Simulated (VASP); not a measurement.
Set up this calculation in VASP 6.6.1, as the native input.

```
Task                    : single point
Functional              : PBE
Potentials or basis     : VASP PAW PBE potentials, release 64 (Ta_pv, N)
Cutoff                  : 520 eV
k mesh                  : 16 × 16 × 16
Occupations             : gaussian, width 0.1 eV
Spin                    : no spin polarisation
Dipole correction       : no
k mesh for the DOS      : 24 × 24 × 24
Occupations for the DOS : tetrahedron
Further INCAR settings  : ALGO = Normal; EDIFF = 1e-06; NBANDS = 15
```

TaN:

```
Ta N
1.0
     0.00000    2.19500    2.19500
     2.19500    0.00000    2.19500
     2.19500    2.19500    0.00000
Ta N
1 1
Direct
  0.00000 0.00000 0.00000
  0.50000 0.50000 0.50000
```

One way to write it, as run:

POSCAR

```
TaN
1.0
    0.0000000000      2.1950000000      2.1950000000
    2.1950000000      0.0000000000      2.1950000000
    2.1950000000      2.1950000000      0.0000000000
Ta N
1 1
Direct
    0.0000000000      0.0000000000      0.0000000000
    0.5000000000      0.5000000000      0.5000000000
```

INCAR.step1

```
PREC = Accurate
ENCUT = 520
EDIFF = 1E-6
ISMEAR = 0
SIGMA = 0.1
LREAL = False
LASPH = True
NELM = 120
ALGO = Normal
ISIF = 2
LWAVE = False
LCHARG = True
LMAXMIX = 4
GGA = PE
NBANDS = 15
GGA_COMPAT = False
NEDOS = 2001
LORBIT = 11
```

KPOINTS.step1

```
regular mesh
0
Gamma
  16 16 16
```

INCAR.step2

```
PREC = Accurate
ENCUT = 520
EDIFF = 1E-6
ISMEAR = -5
SIGMA = 0.1
LREAL = False
LASPH = True
NELM = 120
ALGO = Normal
ISIF = 2
LWAVE = False
LCHARG = False
LMAXMIX = 4
GGA = PE
LORBIT = 11
NBANDS = 15
NEDOS = 1001
ICHARG = 11
GGA_COMPAT = False
```

KPOINTS.step2

```
regular mesh
0
Gamma
  24 24 24
```

Potentials or basis: VASP PAW PBE potentials, release 64 (Ta_pv, N).

Run with:

```sh
$ cat potpaw_PBE.64/Ta_pv/POTCAR potpaw_PBE.64/N/POTCAR > POTCAR
$ cp INCAR.step1 INCAR
$ cp KPOINTS.step1 KPOINTS
$ mpirun -np 1 vasp_std > vasp.out
$ cp INCAR.step2 INCAR
$ cp KPOINTS.step2 KPOINTS
$ mpirun -np 1 vasp_std > vasp.out
```

Results of the run:

The valence electrons inside the program's atomic spheres are Ta 8.96; N 3.78.

It took 58 s on 1 thread of Intel Xeon 8481C, on a shared host, peak memory 0.25 GiB.
